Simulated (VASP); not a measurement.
# LiBr (Fm-3m) in VASP: a series of runs, part 2 of 3

VASP 6.6.1. Earlier steps stand in the parts before.

## 4. Elastic constants, PBEsol

This run uses another cell than the first one, of 14.95 Å³/atom.

Contents of INCAR:

```
ALGO = Normal
EDIFF = 1E-8
ENCUT = 750
GGA = PS
GGA_COMPAT = F
IBRION = 6
ISIF = 3
ISMEAR = 0
LASPH = T
LCHARG = T
LREAL = F
LWAVE = F
NBANDS = 12
NELM = 120
NFREE = 2
NSW = 1
POTIM = 0.015
PREC = Accurate
SIGMA = 0.01
```

Contents of KPOINTS:

```
k-points
0
Gamma
  8 8 8
```

Contents of POSCAR:

```
LiBr
1.0
    0.0000000000      2.4636898997      2.4636898997
    2.4636898997      0.0000000000      2.4636898997
    2.4636898997      2.4636898997      0.0000000000
Li Br
1 1
Direct
    0.0000000000      0.0000000000      0.0000000000
    0.5000000000      0.5000000000      0.5000000000
```

Potentials or basis: VASP PAW PBE potentials, release 64 (Li_sv, Br).

Command:

```
cat potpaw_PBE.64/Li_sv/POTCAR potpaw_PBE.64/Br/POTCAR > POTCAR
mpirun -np 1 vasp_std > vasp.out
```

OUTCAR:

```text
EDIFF = 1E-8
   ENCUT = 750
   GGA = PS
   IBRION = 6
   ISIF = 3
   ISMEAR = 0
   LASPH = T
   LREAL = F
   NELM = 120
   NFREE = 2
   NSW = 1
   POTIM = 0.015
   PREC = Accurate

 ion  position               nearest neighbor table
   1  0.000  0.000  0.000-   2 2.46   2 2.46   2 2.46   2 2.46   2 2.46   2 2.46
   2  0.500  0.500  0.500-   1 2.46   1 2.46   1 2.46   1 2.46   1 2.46   1 2.46

  LATTYP: Found a face centered cubic cell.
 ALAT       =     4.9273797994

  Lattice vectors:

 A1 = (   0.0000000000,   2.4636898997,   2.4636898997)
 A2 = (   2.4636898997,   0.0000000000,   2.4636898997)
 A3 = (   2.4636898997,   2.4636898997,   0.0000000000)

Analysis of symmetry for initial positions (statically):
=====================================================================
 Subroutine PRICEL returns:
 Original cell was already a primitive cell.

 Routine SETGRP: Setting up the symmetry group for a
 face centered cubic supercell.

 Subroutine GETGRP returns: Found 48 space group operations
 (whereof 48 operations were pure point group operations)
 out of a pool of 48 trial point group operations.

The static configuration has the point symmetry O_h .

Analysis of symmetry for dynamics (positions and initial velocities):
=====================================================================
 Subroutine PRICEL returns:
 Original cell was already a primitive cell.

 Routine SETGRP: Setting up the symmetry group for a
 face centered cubic supercell.

[... 731 lines left out ...]
      9      13.5777      0.00000
     10      16.5702      0.00000
     11      16.5752      0.00000
     12      16.5752      0.00000
[... 374 lines left out ...]
  FREE ENERGIE OF THE ION-ELECTRON SYSTEM (eV)
  ---------------------------------------------------
  free  energy   TOTEN  =        -6.5791631831 eV

  energy  without entropy=       -6.5791631831  energy(sigma->0) =       -6.57916318

 INTERNAL STRAIN TENSORS FROM STRAINED CELLS
 ============================================

 INTERNAL STRAIN TENSOR FOR ION    1 for displacements in x,y,z  (eV/Angst):
          X           Y           Z          XY          YZ          ZX
  --------------------------------------------------------------------------------
  x     0.00000    -0.00000    -0.00000     0.00000     0.00000    -0.00000
  y     0.00000     0.00000     0.00000    -0.00000    -0.00000     0.00000
  z    -0.00000     0.00000    -0.00000    -0.00000     0.00000     0.00000

 INTERNAL STRAIN TENSORS FROM DISPLACED ATOMS
 ============================================

 INTERNAL STRAIN TENSOR FOR ION    1 for displacements in x,y,z  (eV/Angst):
          X           Y           Z          XY          YZ          ZX
  --------------------------------------------------------------------------------
  x     0.00000     0.00000     0.00000     0.00000     0.00000     0.00000
  y     0.00000     0.00000     0.00000     0.00000     0.00000     0.00000
  z     0.00000     0.00000     0.00000     0.00000     0.00000     0.00000

 INTERNAL STRAIN TENSOR FOR ION    2 for displacements in x,y,z  (eV/Angst):
          X           Y           Z          XY          YZ          ZX
  --------------------------------------------------------------------------------
  x     0.00000     0.00000     0.00000     0.00000     0.00000     0.00000
  y     0.00000     0.00000     0.00000     0.00000     0.00000     0.00000
  z     0.00000     0.00000     0.00000     0.00000     0.00000     0.00000

 Eigenvectors and eigenvalues of the dynamical matrix
 ----------------------------------------------------

   1 f  =   10.556150 THz    66.326250 2PiTHz  352.115279 cm-1    43.656711 meV
             X         Y         Z           dx          dy          dz
      0.000000  0.000000  0.000000     0.000000    0.958784    0.000000
      2.463690  2.463690  2.463690     0.000000   -0.284135    0.000000
[... 21 lines left out ...]
   6 f/i=    0.001520 THz     0.009552 2PiTHz    0.050710 cm-1     0.006287 meV
             X         Y         Z           dx          dy          dz
      0.000000  0.000000  0.000000     0.000000   -0.284135    0.000000
      2.463690  2.463690  2.463690     0.000000   -0.958784    0.000000

--------------------------------------------------------------------------------------------------------

 ELASTIC MODULI CONTR FROM IONIC RELAXATION (kBar)
 Direction    XX          YY          ZZ          XY          YZ          ZX
 --------------------------------------------------------------------------------
 XX           0.0000      0.0000      0.0000      0.0000      0.0000      0.0000
 YY           0.0000      0.0000      0.0000      0.0000      0.0000      0.0000
 ZZ           0.0000      0.0000      0.0000      0.0000      0.0000      0.0000
 XY           0.0000      0.0000      0.0000      0.0000      0.0000      0.0000
 YZ           0.0000      0.0000      0.0000      0.0000      0.0000      0.0000
 ZX           0.0000      0.0000      0.0000      0.0000      0.0000      0.0000
 --------------------------------------------------------------------------------

 TOTAL ELASTIC MODULI (kBar)
 Direction    XX          YY          ZZ          XY          YZ          ZX
 --------------------------------------------------------------------------------
 XX        1632.9257    268.5489    268.5489     -0.0000     -0.0000      0.0000
 YY         268.5489   1632.9257    268.5489     -0.0000      0.0000      0.0000
 ZZ         268.5489    268.5489   1632.9257     -0.0000      0.0000      0.0000
 XY          -0.0000     -0.0000     -0.0000    360.6231     -0.0000      0.0000
 YZ          -0.0000      0.0000      0.0000     -0.0000    360.6231      0.0000
 ZX           0.0000      0.0000      0.0000      0.0000      0.0000    360.6231
 --------------------------------------------------------------------------------
```

OSZICAR:

```text
N       E                     dE             d eps       ncg     rms          rms(c)
DAV:   1     0.461295405222E+02    0.46130E+02   -0.52833E+03   696   0.102E+03
DAV:   2    -0.396961204563E+01   -0.50099E+02   -0.47726E+02   860   0.159E+02
DAV:   3    -0.653588982128E+01   -0.25663E+01   -0.25561E+01   924   0.363E+01
[... 192 lines left out ...]
DAV:   4    -0.657916240301E+01    0.13927E-04   -0.79631E-05  1660   0.551E-02    0.101E-02
DAV:   5    -0.657916318789E+01   -0.78488E-06   -0.68466E-06  1608   0.184E-02    0.532E-03
DAV:   6    -0.657916320461E+01   -0.16716E-07   -0.10505E-07  1872   0.222E-03    0.343E-03
DAV:   7    -0.657916318470E+01    0.19904E-07   -0.63804E-08  1660   0.169E-03    0.472E-04
DAV:   8    -0.657916318311E+01    0.15892E-08   -0.91191E-09  1096   0.613E-04
  17 F= -.65791632E+01 E0= -.65791632E+01  d E =-.271309E-33
```

It took 4.2 min on 1 thread of Intel Xeon Platinum 8559C (Emerald Rapids), shared host; peak memory 0.29 GiB.

What came out:

```
Elastic constants C11, C12, C44                         : 178, 42, 36 GPa
Voigt bulk modulus                                      : 87 GPa
Highest phonon frequency at Γ, LO-TO splitting left out : 352 cm⁻¹
```

Phonon frequencies in cm⁻¹ (negative: imaginary):
```
              q point        frequencies
(0.000, 0.000, 0.000)  0 0 0 352 352 352
```

Elastic tensor in Voigt notation (GPa, in the Cartesian axes of the cell as first typed):
```
178  42  42   0   0   0
 42 178  42   0   0   0
 42  42 178   0   0   0
  0   0   0  36   0   0
  0   0   0   0  36   0
  0   0   0   0   0  36
```

Clamped-ion elastic tensor (GPa):
```
178  42  42   0   0   0
 42 178  42   0   0   0
 42  42 178   0   0   0
  0   0   0  36   0   0
  0   0   0   0  36   0
  0   0   0   0   0  36
```

On the elastic constants: the cell is under a pressure of 15.0 GPa, the mean of the first three numbers on OUTCAR's first "in kB" line. By the convention of its IBRION = 6 tables, VASP leaves the pressure out of the nine constants of the upper-left block (C11, C12, …, C33). The slopes of stress against strain, which give the moduli and decide stability, include it. So 15.0 GPa was added to those nine, and the others, such as C44, are unchanged. That makes C11 178 GPa in place of 163, and the Voigt bulk modulus 87 GPa in place of 72. The table in the OUTCAR excerpt is as VASP printed it.

Caveat: the cell is under stress, which shifts elastic constants; the PAW data sets were made with another functional, which shifts forces and pressure a little.

(Part 2 of 3 ends here.)
